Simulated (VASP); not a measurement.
# Rh (Fm-3m) in VASP: single point with PBEsol

Aim: the single point of Rh with PBEsol.

Program: VASP 6.6.1. These are calculated values, not measurements. Logs are shortened: lines on timing, memory, paths and dates and some standing lists are left out, and cuts for length are marked.

## Step 1: The cell of the first run

It takes space group Fm-3m (No. 225, cubic). Conventional cell: a = 3.780 Å, b = 3.780 Å, c = 3.780 Å, α = 90.00°, β = 90.00°, γ = 90.00°. Within 3.5 Å of Rh (site symmetry m-3m) lie 12 Rh at 2.67 Å.

## Step 2: Single point, PBEsol

File INCAR:

```
PREC = Accurate
ENCUT = 500
EDIFF = 1E-6
ISMEAR = 0
SIGMA = 0.1
LREAL = F
LASPH = T
NELM = 120
ALGO = Normal
ISIF = 2
LWAVE = F
LCHARG = F
GGA = PS
NBANDS = 14
GGA_COMPAT = F
```

File KPOINTS:

```
Automatic mesh
0
Gamma
  18 18 18
```

File POSCAR:

```
Rh
1.0
    0.0000000000      1.8900916028      1.8900916028
    1.8900916028      0.0000000000      1.8900916028
    1.8900916028      1.8900916028      0.0000000000
Rh
1
Direct
    0.0000000000      0.0000000000      0.0000000000
```

Potentials or basis: VASP PAW PBE potentials, release 64 (Rh_pv).

Launch:

```bash
cat potpaw_PBE.64/Rh_pv/POTCAR > POTCAR
mpirun -np 1 vasp_std > vasp.out
```

OUTCAR:

```text
PREC = Accurate
   ENCUT = 500
   EDIFF = 1E-6
   ISMEAR = 0
   LREAL = F
   LASPH = T
   NELM = 120
   ISIF = 2
   GGA = PS

 ion  position               nearest neighbor table
   1  0.000  0.000  0.000-

  LATTYP: Found a face centered cubic cell.
 ALAT       =     3.7801832056

  Lattice vectors:

 A1 = (   0.0000000000,   1.8900916028,   1.8900916028)
 A2 = (   1.8900916028,   0.0000000000,   1.8900916028)
 A3 = (   1.8900916028,   1.8900916028,   0.0000000000)

Analysis of symmetry for initial positions (statically):
=====================================================================
 Subroutine PRICEL returns:
 Original cell was already a primitive cell.

 Routine SETGRP: Setting up the symmetry group for a
 face centered cubic supercell.

 Subroutine GETGRP returns: Found 48 space group operations
 (whereof 48 operations were pure point group operations)
 out of a pool of 48 trial point group operations.

The static configuration has the point symmetry O_h .

Analysis of symmetry for dynamics (positions and initial velocities):
=====================================================================
 Subroutine PRICEL returns:
 Original cell was already a primitive cell.

 Routine SETGRP: Setting up the symmetry group for a
 face centered cubic supercell.

 Subroutine GETGRP returns: Found 48 space group operations
 (whereof 48 operations were pure point group operations)
 out of a pool of 48 trial point group operations.

The dynamic configuration has the point symmetry O_h .

 Subroutine INISYM returns: Found 48 space group operations
 (whereof 48 operations are pure point group operations),
 and found     1 'primitive' translations

----------------------------------------------------------------------------------------

                                     Primitive cell

  volume of cell :      13.5045

  direct lattice vectors                    reciprocal lattice vectors
     0.000000000  1.890091603  1.890091603    -0.264537443  0.264537443  0.264537443
     1.890091603  0.000000000  1.890091603     0.264537443 -0.264537443  0.264537443
     1.890091603  1.890091603  0.000000000     0.264537443  0.264537443 -0.264537443

  length of vectors
     2.672993179  2.672993179  2.672993179     0.458192292  0.458192292  0.458192292

[... 83 lines left out ...]
   NFREE  =      0    steps in history (QN), initial steepest desc. (CG)
   ISIF   =      2    stress and relaxation
   ISYM   =      2    0-nonsym 1-usesym 2-fastsym
   POTIM  = 0.5000    time-step for ionic-motion
   TEBEG  =    0.0;   TEEND  =   0.0 temperature during run
   PSTRESS=    0.0 pullay stress
   NELECT =      15.0000    total number of electrons
   NUPDOWN=      -1.0000    fix difference up-down
   EMIN   =  10.00;   EMAX   =-10.00  energy-range for DOS
   EFERMI =   0.00;   METHOD = LEGACY
   ISMEAR =     0;   SIGMA  =   0.10  broadening in eV -4-tet -1-fermi 0-gaus
   EFERMI_NEDOS =   21; number of points for ismear=-14 and -15
   IALGO  =     38    algorithm
   IMIX   =      4    mixing-type and parameters
     AMIX     =   0.40;   BMIX     =  1.00
     AMIX_MAG =   1.60;   BMIX_MAG =  1.00
  volume/ion in A,a.u.               =      13.50        91.13
  Fermi-wavevector in a.u.,A,eV,Ry     =   1.695427  3.203892 39.109570  2.874472
  Thomas-Fermi vector in A             =   2.776473
   LORBIT       =      0    0 simple, 1 ext, 2 COOP (PROOUT), +10 PAW based schemes
   GGA     = PS    functional components
   LHFCALC =     F    Hartree Fock is set to
   AEXX    =    0.0000 exact exchange contribution
   IVDW    =     0    specifies the selected vdW correction
   LEPSILON=     F    determine dielectric tensor
   LRPA    =     F    only Hartree local field effects (RPA)
 non-spin polarized calculation
 Gauss-broadening in eV      SIGMA  =   0.10
  energy-cutoff  :      500.00
  volume of cell :       13.50
 maximum number of plane-waves:       351
   NGX =  9   NGY =  9   NGZ =  9

 number of electron      15.0000006 magnetization

 Free energy of the ion-electron system (eV)
  ---------------------------------------------------
  ext. energy  EPLUGINS =         0.00000000
  ---------------------------------------------------
  free energy    TOTEN  =        -8.14113410 eV

  energy without entropy =       -8.13454310  energy(sigma->0) =       -8.13783860

 E-fermi :  12.0944     XC(G=0): -14.3347

 val. band max:       12.0876456598   @ k =   0.5000   0.2222   0.1111
 cond. band min:      12.0972508572   @ k =   0.5000   0.3889   0.0556
 fundamental gap:      0.0096051974
 Fermi energy:        12.0943652813

 k-point     1 :       0.0000    0.0000    0.0000
  band No.  band energies     occupation
      1     -34.2833      2.00000
      2     -34.2833      2.00000
      3     -34.2833      2.00000
      4       3.8994      2.00000
      5       8.9015      2.00000
      6       8.9015      2.00000
      7       8.9015      2.00000
      8      11.0737      2.00000
      9      11.0737      2.00000
     10      28.0069      0.00000
     11      32.3914      0.00000
     12      33.5595      0.00000
     13      33.5595      0.00000
     14      33.5595      0.00000
[... 377 lines left out ...]
      1     -34.6621      2.00000
      2     -34.3604      2.00000
      3     -34.3263      2.00000
      4       5.7607      2.00000
      5       8.5410      2.00000
      6       9.3063      2.00000
      7       9.3612      2.00000
      8      10.8663      2.00000
      9      11.5713      2.00000
     10      27.6178      0.00000
     11      29.8082      0.00000
     12      32.3933      0.00000
     13      35.1394      0.00000
     14      36.9690      0.00000

 [... further k-points ...]

------------------------ aborting loop because EDIFF is reached ----------------------------------------

  FORCE on cell =-STRESS in cart. coord.  units (eV):
  Direction    XX          YY          ZZ          XY          YZ          ZX
  --------------------------------------------------------------------------------------
  -------------------------------------------------------------------------------------
  Total       -0.0070898     -0.0070898     -0.0070898      0.0000000      0.0000000      0.0000000
  in kB       -0.8411387     -0.8411387     -0.8411387      0.0000000      0.0000000      0.0000000
  external PRESSURE =      -0.8411387 kB  Pullay stress =       0.0000000 kB

 VOLUME and BASIS-vectors are now :
 -----------------------------------------------------------------------------
  energy-cutoff  :      500.00
  volume of cell :       13.50
      direct lattice vectors                 reciprocal lattice vectors
     0.000000000  1.890091603  1.890091603    -0.264537443  0.264537443  0.264537443
     1.890091603  0.000000000  1.890091603     0.264537443 -0.264537443  0.264537443
     1.890091603  1.890091603  0.000000000     0.264537443  0.264537443 -0.264537443

 POSITION                                       TOTAL-FORCE (eV/Angst)
 -----------------------------------------------------------------------------------
      0.00000      0.00000      0.00000         0.000000      0.000000      0.000000
 -----------------------------------------------------------------------------------
    total drift:                                0.000000     -0.000000      0.000000

  FREE ENERGIE OF THE ION-ELECTRON SYSTEM (eV)
  ---------------------------------------------------
  free  energy   TOTEN  =        -8.1411340990 eV

  energy  without entropy=       -8.1345431000  energy(sigma->0) =       -8.13783860
```

OSZICAR:

```text
N       E                     dE             d eps       ncg     rms          rms(c)
DAV:   1     0.118389541470E+03    0.11839E+03   -0.85219E+03  5466   0.112E+03
DAV:   2    -0.718389683613E+01   -0.12557E+03   -0.12003E+03  6012   0.338E+02
DAV:   3    -0.876927339526E+01   -0.15854E+01   -0.15829E+01  6462   0.417E+01
DAV:   4    -0.877515607812E+01   -0.58827E-02   -0.58824E-02  6324   0.260E+00
DAV:   5    -0.877520544006E+01   -0.49362E-04   -0.49362E-04  6318   0.210E-01    0.115E+01
DAV:   6    -0.816867186214E+01    0.60653E+00   -0.98543E-01  5790   0.139E+01    0.363E+00
DAV:   7    -0.814608118037E+01    0.22591E-01   -0.23246E-02  6258   0.186E+00    0.164E+00
DAV:   8    -0.814140785935E+01    0.46733E-02   -0.51349E-03  5784   0.990E-01    0.254E-01
DAV:   9    -0.814112876189E+01    0.27910E-03   -0.26826E-04  5682   0.234E-01    0.263E-02
DAV:  10    -0.814113396296E+01   -0.52011E-05   -0.25619E-06  6272   0.183E-02    0.632E-03
DAV:  11    -0.814113409898E+01   -0.13602E-06   -0.69256E-07  2934   0.117E-02
   1 F= -.81411341E+01 E0= -.81378386E+01  d E =-.659100E-02
```

It took 26 s on 1 thread of Intel Xeon (Emerald Rapids), shared host; peak memory 0.15 GiB.

Results:

```yaml
Free_energy: -8.1411 eV
Pressure: -0.1 GPa
Band_gap_on_the_k_mesh: zero (an odd number of electrons rules out a gap without spin polarisation)
```

Levels at points of the mesh, in eV from the Fermi level:
| k point | band 4 | band 5 | band 6 | band 7 | band 8 | band 9 | band 10 | band 11 |
| --- | --- | --- | --- | --- | --- | --- | --- | --- |
| (0.00, 0.00, 0.00) | -8.19 | -3.19 | -3.19 | -3.19 | -1.02 | -1.02 | 15.91 | 20.30 |
| (0.50, 0.00, 0.00) | -6.33 | -3.27 | -3.27 | 0.59 | 0.59 | 0.62 | 8.77 | 15.42 |
| (0.50, 0.50, 0.00) | -6.53 | -6.15 | 0.57 | 1.01 | 1.01 | 3.19 | 12.45 | 13.33 |

Caveat: the PAW data sets were made with another functional, which shifts forces and pressure a little.
